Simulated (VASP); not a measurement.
Here is a VASP 6.6.1 calculation.

Contents of INCAR:

```
SYSTEM = CaBe
PREC = Accurate
ENCUT = 600
EDIFF = 1E-6
ISMEAR = 0
SIGMA = 0.1
LREAL = .FALSE.
LASPH = .TRUE.
NELM = 60
ALGO = Fast
ISIF = 3
LWAVE = .FALSE.
LCHARG = .FALSE.
GGA = PE
IBRION = 2
NSW = 100
EDIFFG = -0.01
```

Contents of KPOINTS:

```
regular mesh
0
G
  18 18 14
  0 0 0
```

The input POSCAR:

```
CaBe
1.0
    3.8722978571      0.0000000000      0.0000000000
   -1.9361489285      3.3535083152      0.0000000000
    0.0000000000      0.0000000000      3.9222937435
Ca Be
1 1
Direct
    0.0000000000      0.0000000000      0.0000000000
    0.6666666667      0.3333333333      0.5000000000
```

Potentials or basis: VASP PAW PBE potentials, release 64 (Ca_sv, Be).

Run with:

```sh
$ cat potpaw_PBE.64/Ca_sv/POTCAR potpaw_PBE.64/Be/POTCAR > POTCAR
$ mpirun -np 1 vasp_std > vasp.out
```

**Question.** Estimate the band gap on the k mesh.

**Answer.** Zero (bands 6 and 7 overlap by 2.11 eV).

**Question.** What does it give for the relaxed cell?

**Answer.** a = 3.876 Å, b = 3.876 Å, c = 3.928 Å, α = 90.00°, β = 90.00°, γ = 120.00°.

Final structure:
```
CELL_PARAMETERS angstrom
3.87641 0.00000 0.00000
-1.93820 3.35707 0.00000
0.00000 0.00000 3.92800
ATOMIC_POSITIONS crystal
Ca 0.00000 0.00000 0.00000
Be 0.66667 0.33333 0.50000
```

Cost: the PBE cell relaxation behind this (2 atoms in its input) took 2.9 min on one MPI rank of Intel Xeon 8481C. The host was shared with other jobs.
